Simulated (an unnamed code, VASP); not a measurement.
One calculation of BiRu, two programs

Contents of POSCAR:

```
BiRu
1.0
    3.2265912806      0.0000000000      0.0000000000
    0.0000000000      3.2265912806      0.0000000000
    0.0000000000      0.0000000000      3.2265912806
Ru Bi
1 1
Direct
    0.0000000000      0.0000000000      0.0000000000
    0.5000000000      0.5000000000      0.5000000000
```

The input INCAR.step1:

```
SYSTEM = BiRu
PREC = Accurate
ENCUT = 550
ISMEAR = -1
SIGMA = 0.08
LREAL = .False.
LASPH = .True.
NELM = 120
NBANDS = 22
GGA = PE
ALGO = Normal
EDIFF = 1E-5
LWAVE = .True.
LCHARG = .False.
GGA_COMPAT = .False.
```

File INCAR.step2:

```
SYSTEM = BiRu
PREC = Accurate
ENCUT = 550
EDIFF = 1E-6
ISMEAR = -1
SIGMA = 0.08
LREAL = .False.
LASPH = .True.
NELM = 120
ALGO = Normal
ISIF = 2
LWAVE = .False.
LCHARG = .False.
METAGGA = R2SCAN
LMIXTAU = .True.
NBANDS = 22
ISTART = 1
GGA_COMPAT = .False.
```

Contents of KPOINTS:

```
Automatic mesh
0
Gamma
  12 12 12
  0 0 0
```

Input for the unnamed code:

```yaml
crystal:
  lattice:
    - [3.2265912806, 0.0, 0.0]
    - [0.0, 3.2265912806, 0.0]
    - [0.0, 0.0, 3.2265912806]
  atoms:
    - { symbol: Ru, position: [0.0, 0.0, 0.0] }
    - { symbol: Bi, position: [0.5, 0.5, 0.5] }
kpoints:
  mp_grid: { grid: [12, 12, 12] }
scf:
  occupations: { method: fermi_dirac, width: 0.08 }
hamiltonian:
  xc: r2scan
  pseudopotentials: { kind: paw }
output:
  forces: true
  stress: true
  eigenvalues: true
  populations: true
```

Alike in both runs: task single point; functional r2SCAN; k mesh 12 × 12 × 12; occupations fermi-dirac, width 0.08 eV; no spin polarisation.

|  | VASP | unnamed code |
| --- | --- | --- |
| version | VASP 6.6.1 | unnamed code |
| potentials or method | VASP PAW PBE potentials, release 64 (Ru_pv, Bi_d) | PAW with the unnamed code's default frozen-core files, scalar-relativistic |
| plane-wave cutoff (eV) | 550 | 500 |
| valence electrons in the cell | 29 | 31 |

|  | VASP | unnamed code | unnamed code less VASP |
| --- | --- | --- | --- |
| pressure (GPa) | 26.1 | 25.1 | -0.99 |

VASP's potentials were made for PBE, not for r2SCAN. With one functional, cell and mesh, what is left measures potentials, basis and numerics. VASP's potentials hold 29 valence electrons a cell and the unnamed code's 31, so a difference there can come from the potentials and not from the codes.

Neither program's run includes spin-orbit coupling.

How long it took:

|  | unnamed code | VASP |
| --- | --- | --- |
| wall time | 8.1 s | not given |
| run on | 1 thread | 1 core |
| processor | Arm Neoverse V1 | Intel Xeon 8481C |
| launch command | `dft run input.yaml --threads 1 --pin off --max-ram 2048MiB --backend cpu --events-out ev --progress --plain --runs-dir out` | `mpirun -np 1 vasp_std > vasp.out` |

Each time is that of a single run on a host shared with other jobs, which can slow it. A run may also have computed things that aren't shown. The unnamed code was a development build. These times show the scale of the cost.
